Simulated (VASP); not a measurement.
# TaIO (P1) in VASP: a series of runs, part 2 of 2

VASP 6.6.1. The steps go on from the part before.

**3. Single point, LDA**

This run uses another cell than the first one, of 18.47 Å³/atom.

INCAR

```
PREC     = Accurate       # precision mode
ENCUT    = 520            # plane-wave cutoff, eV
EDIFF    = 1E-6           # SCF threshold, eV
ISMEAR   = 0              # smearing method
SIGMA    = 0.1            # smearing width, eV
LREAL    = F              # projectors in reciprocal space
LASPH    = T              # aspherical terms in the spheres
NELM     = 120            # most SCF steps
ALGO     = Normal         # electronic algorithm
ISIF     = 2              # what is computed and relaxed
LWAVE    = F              # write WAVECAR
LCHARG   = F              # write CHGCAR
NBANDS   = 33             # bands
GGA_COMPAT= F
```

KPOINTS

```
regular mesh
0
Gamma
  4 4 2
```

POSCAR

```
TaIO
1.0
    3.6745450000      0.0561910000     -0.0173040000
    0.0561910000      3.4990680000     -0.0324160000
   -0.0392680000     -0.0735610000      8.6240890000
O Ta I
2 2 2
Direct
   -0.1048605009      1.1181953347      0.0129592719
    0.3530035371      0.6156101788      0.9981443829
    0.9525041757      0.5968983137      0.1239372864
    0.4959134017      0.0316599460      0.8615186571
    0.0130724487      0.5079866984      0.6847453803
    0.4796634531      0.9548110776      0.3058911211
```

Potentials or basis: VASP PAW LDA potentials, release 64 (O, Ta_pv, I).

Launch:

```bash
> cat potpaw_LDA.64/O/POTCAR potpaw_LDA.64/Ta_pv/POTCAR potpaw_LDA.64/I/POTCAR > POTCAR
> mpirun -np 1 vasp_std > vasp.out
```

OUTCAR:

```text
PREC = Accurate
   ENCUT = 520
   EDIFF = 1E-6
   ISMEAR = 0
   LREAL = F
   LASPH = T
   NELM = 120
   ISIF = 2

 ion  position               nearest neighbor table
   1  0.895  0.118  0.013-   3 1.93   4 1.98   3 2.08   4 2.58
   2  0.353  0.616  0.998-   3 1.84   4 1.98   4 2.39   3 2.45
   3  0.953  0.597  0.124-   2 1.84   1 1.93   1 2.08   2 2.45   6 2.63   6 2.79   4 3.19   6 3.31
                             6 3.33   4 3.44   4 3.44   4 3.56
   4  0.496  0.032  0.862-   2 1.98   1 1.98   2 2.39   1 2.58   5 2.85   5 2.98   5 3.01   5 3.01
                             3 3.19   3 3.44   3 3.44   3 3.56
[... 927 lines left out ...]
  Total        4.5129878      4.6538638      9.6363119      2.1850541      1.5596138     -4.3732799
  in kB       65.2311902     67.2674265    139.2842454     31.5829966     22.5428180    -63.2118380
  external PRESSURE =      90.5942874 kB  Pullay stress =       0.0000000 kB

 VOLUME and BASIS-vectors are now :
 -----------------------------------------------------------------------------
  energy-cutoff  :      520.00
  volume of cell :      110.85
      direct lattice vectors                 reciprocal lattice vectors
     3.674545000  0.056191000 -0.017304000     0.272214877 -0.004360319  0.001202282
     0.056191000  3.499068000 -0.032416000    -0.004360319  0.285882816  0.002418644
    -0.039268000 -0.073561000  8.624089000     0.000529802  0.001065820  0.115965780

 POSITION                                       TOTAL-FORCE (eV/Angst)
 -----------------------------------------------------------------------------------
      3.29536      0.46292      0.09244         0.187759     -0.624607      0.001023
      1.29252      2.10047      8.58202         3.418898     -0.765391     -1.482124
      3.52869      2.13299      1.03302        -2.763964     -0.202048      1.294879
      1.79021      0.07527      7.42021         0.093552      0.176205     -1.284563
      0.04969      1.72784      5.88861        -0.241908      0.287211     -0.521240
      1.80418      3.34540      2.59878        -0.694338      1.128630      1.992025
 -----------------------------------------------------------------------------------
    total drift:                                0.000650     -0.000283      0.000391

  FREE ENERGIE OF THE ION-ELECTRON SYSTEM (eV)
  ---------------------------------------------------
  free  energy   TOTEN  =       -46.1578688345 eV

  energy  without entropy=      -46.1464721107  energy(sigma->0) =      -46.15217047
```

It used 57 s of CPU time on 1 thread of Intel(R) Xeon(R) Processor (Emerald Rapids), with other jobs on the host.

Results:

```yaml
Free_energy: -46.1579 eV
Pressure: 9.1 GPa
Largest_force: 3.804 eV/Å
Band_gap_on_the_k_mesh: zero (bands 24 and 25 overlap by 0.42 eV)
```

Forces in eV/Å, atoms in the order of the input:
```
O    0.188 -0.625  0.001
O    3.419 -0.765 -1.482
Ta  -2.764 -0.202  1.295
Ta   0.094  0.176 -1.285
I   -0.242  0.287 -0.521
I   -0.694  1.129  1.992
```

Stress tensor (GPa, compression positive):
```
 6.52  3.16 -6.32
 3.16  6.73  2.25
-6.32  2.25 13.93
```

Caveat: the k points lie up to 0.45 Å⁻¹ apart; spin-orbit coupling is left out, which moves the levels of the heavy elements; forces of over 1 eV/Å act on the atoms, so gaps and moduli don't describe the material at rest.

**4. Single point, LDA**

This run uses another cell than the first one, of 20.01 Å³/atom.

INCAR

```
SYSTEM = TaIO
ALGO = Normal ; EDIFF = 1E-6
ENCUT = 520 ; GGA = CA
GGA_COMPAT = .FALSE. ; ISIF = 2
ISMEAR = 0 ; LASPH = .TRUE.
LCHARG = .TRUE. ; LELF = .TRUE.
LREAL = .FALSE. ; LVHAR = .TRUE.
LWAVE = .FALSE. ; NBANDS = 33
NELM = 120 ; PREC = Accurate
SIGMA = 0.1
```

KPOINTS

```
k-points
0
G
  4 4 2
  0 0 0
```

POSCAR

```
TaIO
1.0
    3.7739310000      0.0577110000     -0.0177720000
    0.0577110000      3.5937070000     -0.0332920000
   -0.0403300000     -0.0755510000      8.8573450000
O Ta I
2 2 2
Direct
   -0.0261344403      1.1085925894     -0.0081970609
    0.4688482428      0.5623804066      0.9833239125
    0.9522591519      0.5961990176      0.1242393976
    0.4705604385      0.0294973828      0.8644420904
    0.0140529514      0.5067165866      0.6756754262
    0.4787857403      0.9632330885      0.3114677069
```

Launch:

```bash
> cat potpaw_LDA.64/O/POTCAR potpaw_LDA.64/Ta_pv/POTCAR potpaw_LDA.64/I/POTCAR > POTCAR
> mpirun -np 1 vasp_std > vasp.out
```

It used 72 s of CPU time on 1 thread of Intel(R) Xeon(R) Processor (Emerald Rapids), with other jobs on the host.

Results (log left out):

```
Free energy            : -46.7500 eV
Pressure               : -8.7 GPa
Largest force          : 1.869 eV/Å
Band gap on the k mesh : zero (bands 24 and 25 overlap by 0.43 eV)
```

Forces in eV/Å, atoms in the order of the input:
```
O   -0.021 -1.053  0.059
O   -0.401 -0.896  0.455
Ta   0.401  0.498 -1.756
Ta   0.566  1.138  0.950
I   -0.203  0.140  0.620
I   -0.342  0.173 -0.328
```

Stress tensor (GPa, compression positive):
```
-12.64   0.14  -0.77
  0.14  -5.06  -0.84
 -0.77  -0.84  -8.27
```

Levels at points of the mesh, in eV from the Fermi level:
```
           k point  band 20  band 21  band 22  band 23  band 24  band 25  band 26  band 27  band 28  band 29
(0.00, 0.00, 0.00)    -3.39    -3.15    -2.62    -0.78    -0.50    -0.23    -0.01     0.58     1.25     1.80
(0.50, 0.00, 0.00)    -4.60    -2.98    -2.54    -0.30     0.02     0.18     0.70     0.96     1.39     1.73
(0.00, 0.50, 0.00)    -4.31    -3.57    -3.13    -0.16     0.02     0.15     0.46     0.54     1.19     1.36
(0.50, 0.50, 0.00)    -4.97    -4.37    -4.10    -0.64    -0.57     0.27     0.70     0.86     1.26     1.55
(0.00, 0.00, 0.50)    -3.65    -2.99    -2.85    -0.65    -0.52    -0.39     0.03     0.59     1.68     1.89
(0.50, 0.00, 0.50)    -4.40    -2.97    -2.52    -0.30     0.03     0.22     0.66     1.04     1.19     1.60
(0.00, 0.50, 0.50)    -4.25    -3.54    -3.13    -0.13    -0.03     0.18     0.48     0.60     1.12     1.17
(0.50, 0.50, 0.50)    -4.99    -4.31    -4.07    -0.62    -0.55     0.11     0.63     0.81     1.03     1.37
```

Caveat: the k points lie up to 0.44 Å⁻¹ apart; spin-orbit coupling is left out, which moves the levels of the heavy elements; forces of over 1 eV/Å act on the atoms, so gaps and moduli don't describe the material at rest.

**5. The runs side by side**

| cell | gap on the mesh (eV) | pressure (GPa) | largest force (eV/Å) |
| --- | --- | --- | --- |
| a = 3.622, b = 3.450, c = 8.501 Å, angles 91.0, 90.5, 88.2°, 6 atoms, atomic positions A | none | 18.5 | 7.11 |
| a = 3.675, b = 3.500, c = 8.624 Å, angles 91.0, 90.5, 88.2°, 6 atoms, atomic positions B | none | 9.1 | 3.80 |
| a = 3.774, b = 3.594, c = 8.858 Å, angles 91.0, 90.5, 88.2°, 6 atoms, atomic positions C | none | -8.7 | 1.87 |

Alike in all rows: task single point; level LDA; potentials or basis VASP PAW LDA potentials, release 64 (O, Ta_pv, I); no spin polarisation; k mesh 4 × 4 × 2; cutoff (eV) 520; smearing gaussian 0.1 eV.

Caveats: all runs use coarse meshes; spin-orbit coupling is left out, which moves the levels of the heavy elements; forces of over 1 eV/Å act on the atoms, so gaps and moduli don't describe the material at rest.

Absolute energies hang on the potentials; compare differences alone.
